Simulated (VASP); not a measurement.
# Sm: single point with PBE

Sm, a slab with vacuum:

```
Sm
1.0
     3.62100    0.00000    0.00000
    -1.81050    3.13588    0.00000
     0.00000    0.00000   26.25000
Sm
2
Direct
  0.33333 0.66667 0.25000
  0.66667 0.33333 0.75000
```

```yaml
Program: VASP 6.6.1
Task: single point
Functional: PBE
Potentials_or_basis: VASP PAW PBE potentials, release 64 (Sm)
Cutoff: 690 eV
k_mesh: 9 × 9 × 2
Occupations: gaussian, width 0.1 eV
Spin: no spin polarisation
```

| Item | Value |
| --- | --- |
| Band gap on the k mesh | zero (bands 16 and 17 overlap by 0.07 eV) |

Levels at points of the mesh, in eV from the Fermi level:
| k point | band 13 | band 14 | band 15 | band 16 | band 17 | band 18 | band 19 | band 20 |
| --- | --- | --- | --- | --- | --- | --- | --- | --- |
| (0.00, 0.00, 0.00) | -0.26 | -0.26 | -0.01 | -0.01 | -0.01 | -0.01 | 0.23 | 0.23 |
| (0.00, 0.00, 0.50) | -0.26 | -0.26 | -0.01 | -0.01 | -0.01 | -0.01 | 0.23 | 0.23 |

It took 37 min on 4 MPI ranks on Intel(R) Xeon(R) Platinum 8375C CPU @ 2.90GHz (Ice Lake), on a shared host, peak memory 0.9 GiB a rank.

Caveat: there is no dipole correction, which matters where the two faces differ; spin-orbit coupling is left out, which moves the levels of the heavy elements; semilocal functionals describe open f shells poorly, which spoils levels, moments and volumes. Spin polarisation is off, so any magnetic state and its effect on volume and gap are missing.
